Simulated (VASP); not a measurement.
# LaGe3Ir (I4mm) in VASP: single point with LDA

Aim: the single point of LaGe3Ir with LDA.

Program: VASP 6.6.1. These are calculated values, not measurements. Logs are shortened: lines on timing, memory, paths and dates and some standing lists are left out, and cuts for length are marked.

## (1) The cell of the first run

Symmetry: I4mm, No. 107, tetragonal system. The conventional cell has a = 4.447 Å, b = 4.447 Å, c = 10.104 Å, α = 90.00°, β = 90.00°, γ = 90.00°. Within 4.5 Å of La (site symmetry 4mm) lie 13 Ge at 3.24 to 4.26 Å and 5 Ir at 3.43 to 3.54 Å and 4 La at 4.45 Å. Within 3.3 Å of Ge (site symmetry 2mm) lie 2 Ir at 2.46 Å and 6 Ge at 2.74 to 3.14 Å and 2 La at 3.26 Å. Within 3.3 Å of Ge (site symmetry 4mm) lie 1 Ir at 2.41 Å and 4 Ge at 2.74 Å and 4 La at 3.24 Å. Ir (site symmetry 4mm) has 5 Ge at 2.41 to 2.46 Å within 3.2 Å.

## (2) Single point, LDA

Contents of INCAR:

```
  PREC = Accurate
  ENCUT = 500
  EDIFF = 1E-6
  ISMEAR = 0
  SIGMA = 0.1
  LREAL = False
  LASPH = True
  NELM = 200
  ALGO = Normal
  ISIF = 2
  LWAVE = False
  LCHARG = False
  NBANDS = 39
  GGA_COMPAT = False
  LMAXMIX = 6
```

Contents of KPOINTS:

```
Automatic mesh
0
Gamma
  6 6 6
```

Contents of POSCAR:

```
LaGe3Ir
1.0
   -2.2236166581      2.2236166581      5.0517630417
    2.2236166581     -2.2236166581      5.0517630417
    2.2236166581      2.2236166581     -5.0517630417
La Ge Ir
1 3 1
Direct
    0.5785260100      0.5785260100      0.0000000000
    0.3426279300      0.8426279300      0.5000000000
    0.8426279300      0.3426279300      0.5000000000
    0.0004854700      0.0004854700      0.0000000000
    0.2387701500      0.2387701500      0.0000000000
```

Potentials or basis: VASP PAW LDA potentials, release 64 (La, Ge_d, Ir).

Launch:

```console
$ cat potpaw_LDA.64/La/POTCAR potpaw_LDA.64/Ge_d/POTCAR potpaw_LDA.64/Ir/POTCAR > POTCAR
$ mpirun -np 1 vasp_std > vasp.out
```

OUTCAR:

```text
PREC = Accurate
   ENCUT = 500
   EDIFF = 1E-6
   ISMEAR = 0
   LREAL = False
   LASPH = True
   NELM = 200
   ISIF = 2

 ion  position               nearest neighbor table
   1  0.579  0.579  0.000-   4 3.24   4 3.24   4 3.24   4 3.24   3 3.26   2 3.26   3 3.26   2 3.26
                             5 3.43   5 3.54   5 3.54   5 3.54   5 3.54
   2  0.343  0.843  0.500-   5 2.46   5 2.46   4 2.74   4 2.74   1 3.26   1 3.26
   3  0.843  0.343  0.500-   5 2.46   5 2.46   4 2.74   4 2.74   1 3.26   1 3.26
   4  0.000  0.000  0.000-   5 2.41   3 2.74   2 2.74   3 2.74   2 2.74   1 3.24   1 3.24   1 3.24
                             1 3.24
   5  0.239  0.239  0.000-   4 2.41   2 2.46   3 2.46   2 2.46   3 2.46   1 3.43   1 3.54   1 3.54
                             1 3.54   1 3.54

  LATTYP: Found a body centered tetragonal cell.
 ALAT       =     4.4472333162
 C/A-ratio  =     2.2718677805

  Lattice vectors:

 A1 = (  -2.2236166581,   2.2236166581,   5.0517630417)
 A2 = (   2.2236166581,  -2.2236166581,   5.0517630417)
 A3 = (   2.2236166581,   2.2236166581,  -5.0517630417)

Analysis of symmetry for initial positions (statically):
=====================================================================
 Subroutine PRICEL returns:
 Original cell was already a primitive cell.

 Routine SETGRP: Setting up the symmetry group for a
 body centered tetragonal supercell.

 Subroutine GETGRP returns: Found  8 space group operations
 (whereof  8 operations were pure point group operations)
 out of a pool of 16 trial point group operations.

The static configuration has the point symmetry C_4v.

Analysis of symmetry for dynamics (positions and initial velocities):
=====================================================================
 Subroutine PRICEL returns:
 Original cell was already a primitive cell.

 Routine SETGRP: Setting up the symmetry group for a
 body centered tetragonal supercell.

 Subroutine GETGRP returns: Found  8 space group operations
 (whereof  8 operations were pure point group operations)
 out of a pool of 16 trial point group operations.

The dynamic configuration has the point symmetry C_4v.

 Subroutine INISYM returns: Found  8 space group operations
 (whereof  8 operations are pure point group operations),
 and found     1 'primitive' translations

----------------------------------------------------------------------------------------

                                     Primitive cell

  volume of cell :      99.9132

  direct lattice vectors                    reciprocal lattice vectors
    -2.223616658  2.223616658  5.051763042     0.000000000  0.224858902  0.098975347
     2.223616658 -2.223616658  5.051763042     0.224858902  0.000000000  0.098975347
     2.223616658  2.223616658 -5.051763042     0.224858902  0.224858902  0.000000000

  length of vectors
     5.950567361  5.950567361  5.950567361     0.245677930  0.245677930  0.317998509

  position of ions in fractional coordinates (direct lattice)
     0.578526010  0.578526010  0.000000000
     0.342627930  0.842627930  0.500000000
     0.842627930  0.342627930  0.500000000
     0.000485470  0.000485470  0.000000000
     0.238770150  0.238770150  0.000000000

  ion indices of the primitive-cell ions
   primitive index   ion index
                 1           1
                 2           2
                 3           3
                 4           4
                 5           5

----------------------------------------------------------------------------------------

 KPOINTS: Automatic mesh

Automatic generation of k-mesh.
 Grid dimensions read from file:
 generate k-points for:    6    6    6

 Generating k-lattice:

  Cartesian coordinates                     Fractional coordinates (reciprocal lattice)
     0.000000000  0.037476484  0.016495891     0.166666667  0.000000000 -0.000000000
     0.037476484  0.000000000  0.016495891     0.000000000  0.166666667 -0.000000000
     0.037476484  0.037476484  0.000000000     0.000000000  0.000000000  0.166666667

  Length of vectors
     0.040946322  0.040946322  0.052999751

  Shift w.r.t. Gamma in fractional coordinates (k-lattice)
     0.000000000  0.000000000  0.000000000

 Subroutine IBZKPT returns following result:
 ===========================================

 Found     30 irreducible k-points:

 Following reciprocal coordinates:
            Coordinates               Weight
  0.000000  0.000000  0.000000      1.000000
  0.166667 -0.000000  0.000000      8.000000
  0.333333  0.000000 -0.000000      8.000000
  0.500000  0.000000 -0.000000      4.000000
  0.166667  0.166667  0.000000      8.000000
  0.333333  0.166667 -0.000000     16.000000
[... 16 lines left out ...]
 -0.333333 -0.333333  0.166667      8.000000
 -0.166667 -0.333333  0.166667      8.000000
 [... further k-points ...]
   k-points           NKPTS =     30   k-points in BZ     NKDIM =     30   number of bands    NBANDS=     39
   number of dos      NEDOS =    301   number of ions     NIONS =      5
   total plane-waves  NPLWV = 110592
   dimension x,y,z NGX =    48 NGY =   48 NGZ =   48
   dimension x,y,z NGXF=    96 NGYF=   96 NGZF=   96
   ions per type =               1   3   1
   NGX,Y,Z   is equivalent  to a cutoff of  13.41, 13.41, 13.41 a.u.
   NGXF,Y,Z  is equivalent  to a cutoff of  26.82, 26.82, 26.82 a.u.
 SYSTEM =  unknown system
   PREC   = accura    normal or accurate (medium, high low for compatibility)
   ISTART =      0    job   : 0-new  1-cont  2-samecut
   ICHARG =      2    charge: 1-file 2-atom 10-const
   ISPIN  =      1    spin polarized calculation?
   LNONCOLLINEAR =      F non collinear calculations
   LSORBIT =      F    spin-orbit coupling
   LASPH  =      T    aspherical Exc in radial PAW
   ENCUT  =  500.0 eV  36.75 Ry    6.06 a.u.  10.85 10.85 10.85*2*pi/ulx,y,z
   NELM   =    200;   NELMIN=  2; NELMDL= -5     # of ELM steps
   EDIFF  = 0.1E-05   stopping-criterion for ELM
   LREAL  =      F    real-space projection
   EDIFFG = 0.1E-04   stopping-criterion for IOM
   NSW    =      0    number of steps for IOM
   IBRION =     -1    ionic relax: 0-MD 1-quasi-New 2-CG
   NFREE  =      0    steps in history (QN), initial steepest desc. (CG)
   ISIF   =      2    stress and relaxation
   ISYM   =      2    0-nonsym 1-usesym 2-fastsym
   POTIM  = 0.5000    time-step for ionic-motion
   TEBEG  =    0.0;   TEEND  =   0.0 temperature during run
   PSTRESS=    0.0 pullay stress
   NELECT =      62.0000    total number of electrons
   NUPDOWN=      -1.0000    fix difference up-down
   EMIN   =  10.00;   EMAX   =-10.00  energy-range for DOS
   EFERMI =   0.00;   METHOD = LEGACY
   ISMEAR =     0;   SIGMA  =   0.10  broadening in eV -4-tet -1-fermi 0-gaus
   EFERMI_NEDOS =   21; number of points for ismear=-14 and -15
   IALGO  =     38    algorithm
   IMIX   =      4    mixing-type and parameters
     AMIX     =   0.40;   BMIX     =  1.00
     AMIX_MAG =   1.60;   BMIX_MAG =  1.00
  volume/ion in A,a.u.               =      19.98       134.85
  Fermi-wavevector in a.u.,A,eV,Ry     =   1.396361  2.638740 26.528977  1.949825
  Thomas-Fermi vector in A             =   2.519723
   LORBIT       =      0    0 simple, 1 ext, 2 COOP (PROOUT), +10 PAW based schemes
   GGA     = CA    functional components
   LHFCALC =     F    Hartree Fock is set to
   AEXX    =    0.0000 exact exchange contribution
   IVDW    =     0    specifies the selected vdW correction
   LEPSILON=     F    determine dielectric tensor
   LRPA    =     F    only Hartree local field effects (RPA)
 non-spin polarized calculation
 Gauss-broadening in eV      SIGMA  =   0.10
  energy-cutoff  :      500.00
  volume of cell :       99.91
 maximum number of plane-waves:      2564
 NGX is ok and might be reduce to    48

 number of electron      62.0000006 magnetization

 Free energy of the ion-electron system (eV)
  ---------------------------------------------------
  ext. energy  EPLUGINS =         0.00000000
  ---------------------------------------------------
  free energy    TOTEN  =       -35.29596870 eV

  energy without entropy =      -35.28835972  energy(sigma->0) =      -35.29216421

 E-fermi :   8.0977     XC(G=0): -11.6436

 val. band max:        8.0585733558   @ k =  -0.1667  -0.3333   0.1667
 cond. band min:       8.1391576693   @ k =   0.5000   0.5000   0.3333
 fundamental gap:      0.0805843136
 Fermi energy:         8.0976868160

 k-point     1 :       0.0000    0.0000    0.0000
  band No.  band energies     occupation
      1     -24.5588      2.00000
      2     -16.7115      2.00000
      3     -16.6929      2.00000
      4     -16.6722      2.00000
      5     -16.6721      2.00000
      6     -16.6721      2.00000
[... 31 lines left out ...]
     38      10.0288      0.00000
     39      10.0538      0.00000

 k-point     2 :       0.1667   -0.0000    0.0000
  band No.  band energies     occupation
      1     -24.5561      2.00000
      2     -16.7094      2.00000
      3     -16.6863      2.00000
      4     -16.6753      2.00000
      5     -16.6718      2.00000
      6     -16.6705      2.00000
[... 31 lines left out ...]
     38      10.0447      0.00000
     39      10.0897      0.00000

 k-point     3 :       0.3333    0.0000   -0.0000
  band No.  band energies     occupation
      1     -24.5507      2.00000
      2     -16.7028      2.00000
      3     -16.6822      2.00000
      4     -16.6729      2.00000
      5     -16.6686      2.00000
      6     -16.6663      2.00000
[... 31 lines left out ...]
     38      10.0262      0.00000
     39      10.1239      0.00000

 k-point     4 :       0.5000    0.0000   -0.0000
  band No.  band energies     occupation
      1     -24.5480      2.00000
      2     -16.6954      2.00000
      3     -16.6896      2.00000
      4     -16.6719      2.00000
      5     -16.6678      2.00000
      6     -16.6424      2.00000
[... 31 lines left out ...]
     38      10.0066      0.00000
     39      10.1804      0.00000
[... 754 lines left out ...]
     38       9.9957      0.00000
     39      10.1607      0.00000

 k-point    23 :      -0.3333   -0.3333    0.1667
  band No.  band energies     occupation
      1     -24.5529      2.00000
      2     -16.7084      2.00000
      3     -16.6801      2.00000
      4     -16.6781      2.00000
      5     -16.6704      2.00000
      6     -16.6703      2.00000
[... 31 lines left out ...]
     38       9.9874      0.00000
     39      10.0271      0.00000

 k-point    24 :      -0.1667   -0.3333    0.1667
  band No.  band energies     occupation
      1     -24.5555      2.00000
      2     -16.7097      2.00000
      3     -16.6861      2.00000
      4     -16.6752      2.00000
      5     -16.6718      2.00000
      6     -16.6705      2.00000
[... 31 lines left out ...]
     38       9.9927      0.00000
     39      10.1533      0.00000

 [... further k-points ...]
[... 5 lines left out ...]
  --------------------------------------------------------------------------------------
  -------------------------------------------------------------------------------------
  Total       -2.9385049     -2.9385049     -2.8573136      0.0000000      0.0000000      0.0000000
  in kB      -47.1209677    -47.1209677    -45.8190081      0.0000000      0.0000000      0.0000000
  external PRESSURE =     -46.6869812 kB  Pullay stress =       0.0000000 kB

 VOLUME and BASIS-vectors are now :
 -----------------------------------------------------------------------------
  energy-cutoff  :      500.00
  volume of cell :       99.91
      direct lattice vectors                 reciprocal lattice vectors
    -2.223616658  2.223616658  5.051763042     0.000000000  0.224858902  0.098975347
     2.223616658 -2.223616658  5.051763042     0.224858902  0.000000000  0.098975347
     2.223616658  2.223616658 -5.051763042     0.224858902  0.224858902  0.000000000

 POSITION                                       TOTAL-FORCE (eV/Angst)
 -----------------------------------------------------------------------------------
      0.00000      0.00000      5.84515        -0.000000     -0.000000     -0.048502
      2.22362      0.00000      3.46175        -0.000000      0.000000     -0.086079
      0.00000      2.22362      3.46175         0.000000     -0.000000     -0.086079
      0.00000      0.00000      0.00490        -0.000000     -0.000000      0.169757
      0.00000      0.00000      2.41242         0.000000      0.000000      0.050904
 -----------------------------------------------------------------------------------
    total drift:                               -0.000000     -0.000000     -0.000482

  FREE ENERGIE OF THE ION-ELECTRON SYSTEM (eV)
  ---------------------------------------------------
  free  energy   TOTEN  =       -35.2959686999 eV

  energy  without entropy=      -35.2883597213  energy(sigma->0) =      -35.29216421
```

Wall time 2.8 min (1 thread of Intel Xeon (Emerald Rapids), shared host); peak memory 0.34 GiB.

Results:

```
Free energy            : -35.2960 eV
Pressure               : -4.7 GPa
Largest force          : 0.170 eV/Å
Band gap on the k mesh : zero (bands 31 and 32 overlap by 1.48 eV)
```

Forces on the atoms (eV/Å):
```
La   0.000  0.000 -0.049
Ge   0.000  0.000 -0.086
Ge   0.000  0.000 -0.086
Ge   0.000  0.000  0.170
Ir   0.000  0.000  0.051
```

Stress tensor (GPa, compression positive):
```
-4.71  0.00  0.00
 0.00 -4.71  0.00
 0.00  0.00 -4.58
```

Caveat: the cell stands under tension; spin-orbit coupling is left out, which moves the levels of the heavy elements.

The gap in the log of VASP goes by the Fermi energy; the results here count the filled bands.